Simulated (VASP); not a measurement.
Input of a VASP 6.6.1 run:

The input INCAR:

```
SYSTEM = TcN2
ALGO     = Normal         ! electronic algorithm
EDIFF    = 1E-6           ! SCF threshold, eV
ENCUT    = 600            ! plane-wave cutoff, eV
GGA      = PS             ! functional
GGA_COMPAT= .False.      
ISIF     = 2              ! what is computed and relaxed
ISMEAR   = 1              ! smearing method
LASPH    = .True.         ! aspherical terms in the spheres
LCHARG   = .False.        ! write CHGCAR
LREAL    = .False.        ! projectors in reciprocal space
LWAVE    = .False.        ! write WAVECAR
NBANDS   = 18             ! bands
NELM     = 120            ! most SCF steps
PREC     = Accurate       ! precision mode
SIGMA    = 0.1            ! smearing width, eV
```

File KPOINTS:

```
k-points
0
Gamma
  11 11 11
  0 0 0
```

The input POSCAR:

```
TcN2
1.0
    0.0000000000      2.4284659752      2.4770352947
    2.4284659752      0.0000000000      2.4770352947
    2.4284659752      2.4284659752      0.0000000000
Tc N
1 2
Direct
    0.0000000000      0.0000000000      0.0000000000
    0.7500000000      0.7500000000      0.7500000000
    0.2500000000      0.2500000000      0.2500000000
```

Potentials or basis: VASP PAW PBE potentials, release 64 (Tc_pv, N).

The run is started by

```console
$ cat potpaw_PBE.64/Tc_pv/POTCAR potpaw_PBE.64/N/POTCAR > POTCAR
$ mpirun -np 1 vasp_std > vasp.out
```

Question: Predict the band gap on the k mesh.

Answer: Zero (an odd number of electrons rules out a gap without spin polarisation).

Question: Predict the pressure.

Answer: -15.1 GPa.

Stress tensor (GPa, compression positive):
```
-15.72   0.00   0.00
  0.00 -15.72   0.00
  0.00   0.00 -13.80
```

Caveat: the cell stands under tension; the PAW data sets were made with another functional, which shifts forces and pressure a little; an odd number of electrons without spin polarisation forces a metal; a magnetic or distorted state may lie lower.

Time and hardware: the PBEsol single point behind this (3 atoms in its input) needed 82 s (wall time) on one MPI rank of Intel Xeon 8481C. The host was shared with other jobs.
